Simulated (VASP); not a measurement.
# AlRu (Pm-3m) in VASP: single point with LDA

Aim: the single point of AlRu with LDA.

Everything below comes from runs of VASP 6.6.1. Logs are shortened: lines on timing, memory, paths and dates and some standing lists are left out, and cuts for length are marked.

## 1. The cell of the first run

Symmetry: Pm-3m, No. 221, cubic system. Conventional cell: a = 2.954 Å, b = 2.954 Å, c = 2.954 Å, α = 90.00°, β = 90.00°, γ = 90.00°. Al (site symmetry m-3m) has 8 Ru at 2.56 Å and 6 Al at 2.95 Å within 3.4 Å. Ru (site symmetry m-3m) has 8 Al at 2.56 Å and 6 Ru at 2.95 Å within 3.4 Å.

## 2. Single point, LDA

File INCAR:

```
SYSTEM = AlRu
ALGO = Normal
EDIFF = 1E-6
ENCUT = 500
GGA = CA
GGA_COMPAT = .FALSE.
ISIF = 2
ISMEAR = 0
LASPH = .TRUE.
LCHARG = .TRUE.
LELF = .TRUE.
LREAL = .FALSE.
LVHAR = .TRUE.
LWAVE = .FALSE.
NBANDS = 16
NELM = 120
PREC = Accurate
SIGMA = 0.1
```

File KPOINTS:

```
k-points
0
G
  14 14 14
  0 0 0
```

File POSCAR:

```
AlRu
1.0
    2.9538942550      0.0000000000      0.0000000000
    0.0000000000      2.9538942550      0.0000000000
    0.0000000000      0.0000000000      2.9538942550
Al Ru
1 1
Direct
    0.0000000000      0.0000000000      0.0000000000
    0.5000000000      0.5000000000      0.5000000000
```

Potentials or basis: VASP PAW LDA potentials, release 64 (Al, Ru_pv).

On the command line:

```sh
> cat potpaw_LDA.64/Al/POTCAR potpaw_LDA.64/Ru_pv/POTCAR > POTCAR
> mpirun -np 1 vasp_std > vasp.out
```

OUTCAR:

```text
SYSTEM = AlRu
   EDIFF = 1E-6
   ENCUT = 500
   GGA = CA
   ISIF = 2
   ISMEAR = 0
   LASPH = .TRUE.
   LREAL = .FALSE.
   NELM = 120
   PREC = Accurate

 ion  position               nearest neighbor table
   1  0.000  0.000  0.000-   2 2.56   2 2.56   2 2.56   2 2.56   2 2.56   2 2.56   2 2.56   2 2.56

   2  0.500  0.500  0.500-   1 2.56   1 2.56   1 2.56   1 2.56   1 2.56   1 2.56   1 2.56   1 2.56

  LATTYP: Found a simple cubic cell.
 ALAT       =     2.9538942550

  Lattice vectors:

 A1 = (   2.9538942550,   0.0000000000,   0.0000000000)
 A2 = (   0.0000000000,   2.9538942550,   0.0000000000)
 A3 = (   0.0000000000,   0.0000000000,   2.9538942550)

Analysis of symmetry for initial positions (statically):
=====================================================================
 Subroutine PRICEL returns:
 Original cell was already a primitive cell.

 Routine SETGRP: Setting up the symmetry group for a
 simple cubic supercell.

 Subroutine GETGRP returns: Found 48 space group operations
 (whereof 48 operations were pure point group operations)
 out of a pool of 48 trial point group operations.

The static configuration has the point symmetry O_h .

Analysis of symmetry for dynamics (positions and initial velocities):
=====================================================================
 Subroutine PRICEL returns:
 Original cell was already a primitive cell.

 Routine SETGRP: Setting up the symmetry group for a
 simple cubic supercell.

 Subroutine GETGRP returns: Found 48 space group operations
 (whereof 48 operations were pure point group operations)
 out of a pool of 48 trial point group operations.

The dynamic configuration has the point symmetry O_h .

 Subroutine INISYM returns: Found 48 space group operations
 (whereof 48 operations are pure point group operations),
 and found     1 'primitive' translations

----------------------------------------------------------------------------------------

                                     Primitive cell

  volume of cell :      25.7742

  direct lattice vectors                    reciprocal lattice vectors
     2.953894255  0.000000000  0.000000000     0.338536154  0.000000000  0.000000000
     0.000000000  2.953894255  0.000000000     0.000000000  0.338536154  0.000000000
     0.000000000  0.000000000  2.953894255     0.000000000  0.000000000  0.338536154

  length of vectors
     2.953894255  2.953894255  2.953894255     0.338536154  0.338536154  0.338536154

  position of ions in fractional coordinates (direct lattice)
     0.000000000  0.000000000  0.000000000
     0.500000000  0.500000000  0.500000000

  ion indices of the primitive-cell ions
   primitive index   ion index
                 1           1
                 2           2

----------------------------------------------------------------------------------------

 KPOINTS: k-points

Automatic generation of k-mesh.
 Grid dimensions read from file:
 generate k-points for:   14   14   14

 Generating k-lattice:

  Cartesian coordinates                     Fractional coordinates (reciprocal lattice)
     0.024181154  0.000000000  0.000000000     0.071428571  0.000000000  0.000000000
     0.000000000  0.024181154  0.000000000     0.000000000  0.071428571  0.000000000
     0.000000000  0.000000000  0.024181154     0.000000000  0.000000000  0.071428571

  Length of vectors
     0.024181154  0.024181154  0.024181154

  Shift w.r.t. Gamma in fractional coordinates (k-lattice)
     0.000000000  0.000000000  0.000000000

 Subroutine IBZKPT returns following result:
 ===========================================

 Found    120 irreducible k-points:

 Following reciprocal coordinates:
            Coordinates               Weight
  0.000000  0.000000  0.000000      1.000000
  0.071429  0.000000  0.000000      6.000000
  0.142857  0.000000  0.000000      6.000000
  0.214286  0.000000  0.000000      6.000000
  0.285714  0.000000  0.000000      6.000000
  0.357143  0.000000  0.000000      6.000000
[... 16 lines left out ...]
  0.285714  0.214286  0.000000     24.000000
  0.357143  0.214286  0.000000     24.000000
 [... further k-points ...]
   k-points           NKPTS =    120   k-points in BZ     NKDIM =    120   number of bands    NBANDS=     16
   number of dos      NEDOS =    301   number of ions     NIONS =      2
   total plane-waves  NPLWV =  13824
   dimension x,y,z NGX =    24 NGY =   24 NGZ =   24
   dimension x,y,z NGXF=    48 NGYF=   48 NGZF=   48
   ions per type =               1   1
   NGX,Y,Z   is equivalent  to a cutoff of  13.51, 13.51, 13.51 a.u.
   NGXF,Y,Z  is equivalent  to a cutoff of  27.01, 27.01, 27.01 a.u.
 SYSTEM =  AlRu
   PREC   = accura    normal or accurate (medium, high low for compatibility)
   ISTART =      0    job   : 0-new  1-cont  2-samecut
   ICHARG =      2    charge: 1-file 2-atom 10-const
   ISPIN  =      1    spin polarized calculation?
   LNONCOLLINEAR =      F non collinear calculations
   LSORBIT =      F    spin-orbit coupling
   LASPH  =      T    aspherical Exc in radial PAW
   ENCUT  =  500.0 eV  36.75 Ry    6.06 a.u.   5.39  5.39  5.39*2*pi/ulx,y,z
   NELM   =    120;   NELMIN=  2; NELMDL= -5     # of ELM steps
   EDIFF  = 0.1E-05   stopping-criterion for ELM
   LREAL  =      F    real-space projection
[... 7 lines left out ...]
   TEBEG  =    0.0;   TEEND  =   0.0 temperature during run
   PSTRESS=    0.0 pullay stress
   NELECT =      17.0000    total number of electrons
   NUPDOWN=      -1.0000    fix difference up-down
   EMIN   =  10.00;   EMAX   =-10.00  energy-range for DOS
   EFERMI =   0.00;   METHOD = LEGACY
   ISMEAR =     0;   SIGMA  =   0.10  broadening in eV -4-tet -1-fermi 0-gaus
   EFERMI_NEDOS =   21; number of points for ismear=-14 and -15
   IALGO  =     38    algorithm
   IMIX   =      4    mixing-type and parameters
     AMIX     =   0.40;   BMIX     =  1.00
     AMIX_MAG =   1.60;   BMIX_MAG =  1.00
  volume/ion in A,a.u.               =      12.89        86.97
  Fermi-wavevector in a.u.,A,eV,Ry     =   1.425048  2.692950 27.630196  2.030762
  Thomas-Fermi vector in A             =   2.545474
   LORBIT       =      0    0 simple, 1 ext, 2 COOP (PROOUT), +10 PAW based schemes
   GGA     = CA    functional components
   LHFCALC =     F    Hartree Fock is set to
   AEXX    =    0.0000 exact exchange contribution
   IVDW    =     0    specifies the selected vdW correction
   LEPSILON=     F    determine dielectric tensor
   LRPA    =     F    only Hartree local field effects (RPA)
 non-spin polarized calculation
 Gauss-broadening in eV      SIGMA  =   0.10
  energy-cutoff  :      500.00
  volume of cell :       25.77
 maximum number of plane-waves:       691
 NGX is ok and might be reduce to    24

 number of electron      16.9999998 magnetization

 Free energy of the ion-electron system (eV)
  ---------------------------------------------------
  ext. energy  EPLUGINS =         0.00000000
  ---------------------------------------------------
  free energy    TOTEN  =       -16.18122459 eV

  energy without entropy =      -16.17222295  energy(sigma->0) =      -16.17672377

 E-fermi :  11.0603     XC(G=0): -12.9893

 val. band max:       11.0432700898   @ k =   0.0714   0.0714   0.0714
 cond. band min:      11.0660727367   @ k =   0.5000   0.2857   0.1429
 fundamental gap:      0.0228026469
 Fermi energy:        11.0602935544

 k-point     1 :       0.0000    0.0000    0.0000
  band No.  band energies     occupation
      1     -30.5170      2.00000
      2     -30.5170      2.00000
      3     -30.5170      2.00000
      4       1.1788      2.00000
      5       7.2590      2.00000
      6       7.2590      2.00000
[... 8 lines left out ...]
     15      22.7376      0.00000
     16      26.7038      0.00000

 k-point     2 :       0.0714    0.0000    0.0000
  band No.  band energies     occupation
      1     -30.5294      2.00000
      2     -30.5160      2.00000
      3     -30.5160      2.00000
      4       1.2804      2.00000
      5       7.2951      2.00000
      6       7.2987      2.00000
[... 8 lines left out ...]
     15      22.7393      0.00000
     16      27.0108      0.00000

 k-point     3 :       0.1429    0.0000    0.0000
  band No.  band energies     occupation
      1     -30.5640      2.00000
      2     -30.5131      2.00000
      3     -30.5131      2.00000
      4       1.5800      2.00000
      5       7.3895      2.00000
      6       7.3985      2.00000
[... 8 lines left out ...]
     15      23.4179      0.00000
     16      27.9755      0.00000

 k-point     4 :       0.2143    0.0000    0.0000
  band No.  band energies     occupation
      1     -30.6136      2.00000
      2     -30.5088      2.00000
      3     -30.5088      2.00000
      4       2.0629      2.00000
      5       7.4427      2.00000
      6       7.5549      2.00000
[... 8 lines left out ...]
     15      23.9780      0.00000
     16      28.5149      0.00000

 k-point     5 :       0.2857    0.0000    0.0000
  band No.  band energies     occupation
      1     -30.6684      2.00000
      2     -30.5041      2.00000
      3     -30.5041      2.00000
      4       2.7060      2.00000
      5       7.3156      2.00000
      6       7.7396      2.00000
[... 8 lines left out ...]
     15      24.3372      0.00000
     16      27.2058      0.00000

 k-point     6 :       0.3571    0.0000    0.0000
  band No.  band energies     occupation
      1     -30.7174      2.00000
      2     -30.4999      2.00000
      3     -30.4999      2.00000
      4       3.4784      2.00000
      5       6.8901      2.00000
      6       7.9177      2.00000
[... 8 lines left out ...]
     15      24.5331      0.00000
     16      25.9344      0.00000

 k-point     7 :       0.4286    0.0000    0.0000
  band No.  band energies     occupation
      1     -30.7510      2.00000
      2     -30.4970      2.00000
      3     -30.4970      2.00000
      4       4.3344      2.00000
      5       6.1915      2.00000
      6       8.0486      2.00000
[... 8 lines left out ...]
     15      24.5942      0.00000
     16      24.8013      0.00000

 k-point     8 :       0.5000    0.0000    0.0000
  band No.  band energies     occupation
      1     -30.7631      2.00000
      2     -30.4960      2.00000
      3     -30.4960      2.00000
      4       5.0326      2.00000
      5       5.5327      2.00000
      6       8.0969      2.00000
[... 8 lines left out ...]
     15      24.1982      0.00000
     16      24.1982      0.00000

 k-point     9 :       0.0714    0.0714    0.0000
  band No.  band energies     occupation
      1     -30.5289      2.00000
      2     -30.5277      2.00000
      3     -30.5149      2.00000
      4       1.3812      2.00000
      5       7.3312      2.00000
      6       7.3398      2.00000
[... 8 lines left out ...]
     15      22.8384      0.00000
     16      27.2910      0.00000
[... 172 lines left out ...]
 k-point    19 :       0.3571    0.1429    0.0000
  band No.  band energies     occupation
      1     -30.7118      2.00000
      2     -30.5452      2.00000
      3     -30.4959      2.00000
      4       3.7798      2.00000
      5       6.9483      2.00000
      6       8.1112      2.00000
[... 8 lines left out ...]
     15      24.5176      0.00000
     16      25.7188      0.00000

 k-point    20 :       0.4286    0.1429    0.0000
  band No.  band energies     occupation
      1     -30.7452      2.00000
      2     -30.5420      2.00000
      3     -30.4930      2.00000
      4       4.5931      2.00000
      5       6.2525      2.00000
      6       8.2638      2.00000
[... 8 lines left out ...]
     15      23.3410      0.00000
     16      24.5823      0.00000

 k-point    21 :       0.5000    0.1429    0.0000
  band No.  band energies     occupation
      1     -30.7570      2.00000
      2     -30.5408      2.00000
      3     -30.4919      2.00000
      4       5.4120      2.00000
      5       5.4654      2.00000
      6       8.3259      2.00000
[... 8 lines left out ...]
     15      23.2445      0.00000
     16      23.6994      0.00000

 k-point    22 :       0.2143    0.2143    0.0000
  band No.  band energies     occupation
      1     -30.6067      2.00000
      2     -30.6009      2.00000
      3     -30.5006      2.00000
      4       2.8693      2.00000
      5       7.5714      2.00000
      6       7.9606      2.00000
[... 8 lines left out ...]
     15      25.9019      0.00000
     16      26.2346      0.00000

 k-point    23 :       0.2857    0.2143    0.0000
  band No.  band energies     occupation
      1     -30.6578      2.00000
      2     -30.5980      2.00000
      3     -30.4959      2.00000
      4       3.4389      2.00000
      5       7.3990      2.00000
      6       8.1726      2.00000
[... 8 lines left out ...]
     15      25.0984      0.00000
     16      26.5866      0.00000

 k-point    24 :       0.3571    0.2143    0.0000
  band No.  band energies     occupation
      1     -30.7058      2.00000
      2     -30.5930      2.00000
      3     -30.4916      2.00000
      4       4.1009      2.00000
      5       6.9728      2.00000
      6       8.3645      2.00000
[... 8 lines left out ...]
     15      23.9382      0.00000
     16      25.6450      0.00000

 [... further k-points ...]

------------------------ aborting loop because EDIFF is reached ----------------------------------------

  FORCE on cell =-STRESS in cart. coord.  units (eV):
  Direction    XX          YY          ZZ          XY          YZ          ZX
  --------------------------------------------------------------------------------------
  -------------------------------------------------------------------------------------
  Total        0.0950555      0.0950555      0.0950555      0.0000000     -0.0000000      0.0000000
  in kB        5.9088492      5.9088492      5.9088492      0.0000000     -0.0000000      0.0000000
  external PRESSURE =       5.9088492 kB  Pullay stress =       0.0000000 kB

 VOLUME and BASIS-vectors are now :
 -----------------------------------------------------------------------------
  energy-cutoff  :      500.00
  volume of cell :       25.77
      direct lattice vectors                 reciprocal lattice vectors
     2.953894255  0.000000000  0.000000000     0.338536154  0.000000000  0.000000000
     0.000000000  2.953894255  0.000000000     0.000000000  0.338536154  0.000000000
     0.000000000  0.000000000  2.953894255     0.000000000  0.000000000  0.338536154

 POSITION                                       TOTAL-FORCE (eV/Angst)
 -----------------------------------------------------------------------------------
      0.00000      0.00000      0.00000         0.000000      0.000000      0.000000
      1.47695      1.47695      1.47695         0.000000      0.000000      0.000000
 -----------------------------------------------------------------------------------
    total drift:                                0.000000     -0.000000     -0.000000

  FREE ENERGIE OF THE ION-ELECTRON SYSTEM (eV)
  ---------------------------------------------------
  free  energy   TOTEN  =       -16.1812245909 eV

  energy  without entropy=      -16.1722229486  energy(sigma->0) =      -16.17672377
```

Wall time 16 s (1 thread of Intel Xeon 8481C, shared host); peak memory 0.16 GiB.

Results:

```yaml
Free_energy: -16.1812 eV
Pressure: 0.6 GPa
Band_gap_on_the_k_mesh: zero (an odd number of electrons rules out a gap without spin polarisation)
```

Levels at points of the mesh, in eV from the Fermi level:
```csv
k point,band 6,band 7,band 8,band 9,band 10,band 11,band 12,band 13
"(0.00, 0.00, 0.00)",-3.80,0.20,0.20,0.20,6.21,6.21,6.21,11.26
"(0.50, 0.00, 0.00)",-2.96,-1.69,-1.69,0.48,2.41,7.47,11.18,11.18
"(0.50, 0.50, 0.00)",-1.36,-1.36,-1.24,-1.24,1.61,5.52,6.62,10.77
"(0.50, 0.50, 0.50)",-4.84,1.71,1.71,2.71,4.23,4.23,4.23,8.94
```

The gap in the log of VASP goes by the Fermi energy; the results here count the filled bands.